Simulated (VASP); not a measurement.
Input of a VASP 6.6.1 run:

The input INCAR:

```
  PREC = Accurate
  ENCUT = 1340
  EDIFF = 1E-6
  ISMEAR = -1
  SIGMA = 0.05
  LREAL = F
  LASPH = T
  NELM = 200
  ALGO = Normal
  ISIF = 2
  LWAVE = F
  LCHARG = F
  ISPIN = 2
  MAGMOM = 3 0
  LORBIT = 11
  LMAXMIX = 4
  GGA = PE
  NBANDS = 22
  GGA_COMPAT = F
```

Contents of KPOINTS:

```
regular mesh
0
Gamma
  10 10 10
```

File POSCAR:

```
FeO
1.0
    2.6637075329      0.0000000000      0.0000000000
    0.0000000000      2.6637075329      0.0000000000
    0.0000000000      0.0000000000      2.6637075329
Fe O
1 1
Direct
    0.0000000000      0.0000000000      0.0000000000
    0.5000000000      0.5000000000      0.5000000000
```

Potentials or basis: VASP PAW PBE potentials, release 64 (Fe_sv, O_h).

The run is started by

```console
$ cat potpaw_PBE.64/Fe_sv/POTCAR potpaw_PBE.64/O_h/POTCAR > POTCAR
$ mpirun -np 1 vasp_std > vasp.out
```

Estimate the band gap on the k mesh.

zero (filled and empty bands overlap).

What does it give for the net moment?

4.00 μB per cell.

What does it give for the site moments?

Fe +3.42; O +0.28 μB.

Estimate the pressure.

-3.6 GPa.

Caveat: the cell stands under tension; a cell with one magnetic atom can't hold antiferromagnetic order, which such compounds often take; semilocal functionals often make such compounds metallic where correlation or magnetic order opens a gap, which also shifts bond lengths. With open d or f shells a metallic result of PBE can be an artefact of self-interaction; +U or a hybrid may open a gap.

Timing: the PBE single point behind this (2 atoms in its input) took 50 s of wall time on one MPI rank of Intel Xeon 6975P-C (Granite Rapids). The host was shared, so the time is rough.
